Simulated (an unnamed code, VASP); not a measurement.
## Two plane-wave programs on B3As5

```xyz
8
Lattice="5.1753 0.0000 0.0000 0.0000 4.6066 3.1714 0.0000 -4.6066 3.1714" Properties=species:S:1:pos:R:3 pbc="T T T"
B     0.0000   -1.6104    3.9068
B     0.0000    1.6104    3.9068
B     2.5877    0.0000    1.9582
As    3.8197   -1.7118    2.1962
As    1.3556    1.7118    2.1962
As    3.8197    1.7118    2.1962
As    1.3556   -1.7118    2.1962
As    0.0000    0.0000    5.1432
```

Alike in both runs: functional PBE; k mesh 3 × 4 × 4; occupations gaussian, width 0.2 eV; no spin polarisation.

The unnamed code relaxed the structure, and its values are those at the end. VASP's run is a single point on that final structure, the one shown.

|  | VASP | unnamed code |
| --- | --- | --- |
| version | VASP 6.6.1 | unnamed code |
| potentials or method | VASP PAW PBE potentials, release 64 (B, As) | scalar-relativistic, plane waves, PAW |
| plane-wave cutoff (eV) | 500 | 420 |
| valence electrons in the cell | 34 | 84 |

```csv
,VASP,unnamed code,unnamed code less VASP
gap on the k mesh at the Fermi level (eV),none,none,-
pressure (GPa),0.7,0.4,-0.32
rms of the force components (eV/Å),0.034,0.017,-0.0172
```

A gap of «none» marks a metal or a gap that the smearing closes. With one functional, cell and mesh, what is left measures potentials, basis and numerics. VASP's potentials hold 34 valence electrons a cell and the unnamed code's 84, so a difference there can come from the potentials and not from the codes.

The k mesh is coarse, so the values compare programs but aren't converged.

How long it took:

|  | unnamed code | VASP |
| --- | --- | --- |
| wall time | 87 s | not given |
| run on | 1 thread | 1 core |
| processor | Intel Xeon 6975P-C (Granite Rapids) | Intel Xeon 8259CL |
| launch command | `dft run input.yaml --threads 1 --pin off --max-ram 2560MiB --backend cpu --events-out ev --progress --plain --runs-dir out` | `mpirun -np 1 vasp_std > vasp.out` |

Each run was timed once on a host shared with other jobs, which can slow it. The unnamed code's time covers its whole relaxation, of 17 steps. The unnamed code was a development build.
